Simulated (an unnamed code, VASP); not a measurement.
C in VASP and in the unnamed code

```
CELL_PARAMETERS angstrom
5.05104 0.00000 0.00000
0.00000 2.52552 0.00000
0.00000 0.00000 24.42197
ATOMIC_POSITIONS crystal
C 0.88611 0.00074 0.30594
C 0.61299 0.00071 0.30589
C 0.51797 0.50079 0.33365
C 0.98102 0.50066 0.33372
C 0.24976 0.50073 0.36644
C 0.74906 0.50075 0.37733
C 0.74911 0.00075 0.41171
C 0.24995 0.00073 0.40518
C 0.49518 0.00085 0.44550
C 0.00431 0.00077 0.44485
C 0.00419 0.50080 0.48124
C 0.49538 0.50088 0.48219
C 0.75435 0.50097 0.51786
C 0.24553 0.50095 0.51881
C 0.24538 0.00098 0.55520
C 0.75456 0.00100 0.55456
C 0.99979 0.00104 0.59489
C 0.50059 0.00106 0.58836
C 0.50065 0.50105 0.62276
C 0.99979 0.50104 0.63364
C 0.26865 0.50103 0.66635
C 0.73166 0.50107 0.66649
C 0.63648 0.00105 0.69422
C 0.36337 0.00106 0.69417
```

Alike in both runs: functional PBE; k mesh 4 × 7 × 1; occupations gaussian, width 0.03 eV; no spin polarisation.

The unnamed code relaxed the structure, and its values are those at the end. VASP's run is a single point on that final structure, the one shown.

|  | VASP | unnamed code |
| --- | --- | --- |
| version | VASP 6.6.1 | unnamed code |
| potentials or method | VASP PAW PBE potentials, release 64 (C) | scalar-relativistic, plane waves, PAW |
| plane-wave cutoff (eV) | 520 | 420 |
| valence electrons in the cell | 96 | 96 |

|  | VASP | unnamed code | unnamed code less VASP |
| --- | --- | --- | --- |
| gap on the k mesh at the Fermi level (eV) | 1.42 | 1.42 | -0.002 |
| least direct gap on the mesh (eV) | 2.11 | 2.11 | 0.000 |
| rms of the force components (eV/Å) | 0.023 | 0.012 | -0.0117 |

The functional is the same, so the differences come from potentials, cutoffs and numerics. The unnamed code's warnings: displaced walk ended near start symmetry, relaxation start displaced.

Run times:

|  | VASP | unnamed code |
| --- | --- | --- |
| wall time | not given | 14 s |
| run on | 1 core | 2 threads |
| processor | virtual AMD Turin | AMD EPYC 7R13 (Zen 3) |
| GPUs | none | 1 NVIDIA H100 GPU |
| launch command | `mpirun -np 1 vasp_std > vasp.out` | not recorded |

Each run was timed once on a host shared with other jobs, which can slow it. The unnamed code's time covers its whole relaxation, of 7 steps. The unnamed code was a development build. These times show the scale of the cost.
